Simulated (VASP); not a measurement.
Wanted: the native input for a VASP 6.6.1 run.

| Item | Value |
| --- | --- |
| Task | single point |
| Functional | PBE |
| Potentials or basis | VASP PAW PBE potentials, release 64 (Ge_d) |
| Cutoff | 500 eV |
| k mesh | 8 × 8 × 8 |
| Occupations | fermi-dirac, width 0.02 eV |
| Spin | no spin polarisation |
| Dipole correction | no |
| Further INCAR settings | ALGO = Normal; EDIFF = 1e-06; NBANDS = 21 |

The structure of Ge lies in POSCAR:

```
Ge
1.0
    0.0000000000      2.7143205764      2.9202816127
    2.7143205764      0.0000000000      2.9202816127
    2.7143205764      2.7143205764      0.0000000000
Ge
2
Direct
    0.0000000000      0.0000000000      0.0000000000
    0.2500000000      0.2500000000      0.2500000000
```

This cell differs from its parent crystal: epitaxial xy strain -4.3%.

The input as run:

INCAR

```
PREC = Accurate
ENCUT = 500
EDIFF = 1E-6
ISMEAR = -1
SIGMA = 0.02
LREAL = F
LASPH = T
NELM = 120
ALGO = Normal
ISIF = 2
LWAVE = F
LCHARG = T
GGA = PE
LELF = T
LVHAR = T
NBANDS = 21
GGA_COMPAT = F
```

KPOINTS

```
Automatic mesh
0
Gamma
  8 8 8
```

Potentials or basis: VASP PAW PBE potentials, release 64 (Ge_d).

Run with:

```bash
$ cat potpaw_PBE.64/Ge_d/POTCAR > POTCAR
$ mpirun -np 1 vasp_std > vasp.out
```

It gave:

```json
{
 "Pressure": "7.8 GPa",
 "Band gap on the k mesh": "0.01 eV (least direct gap 0.24 eV)"
}
```

Caveat: the cell differs from its parent crystal (epitaxial xy strain -4.3%); the stress differs along the axes, from 4 to 10 GPa.

Wall time 41 s on 1 thread of Intel Xeon 8481C, with other jobs on the host, peak memory 0.18 GiB.
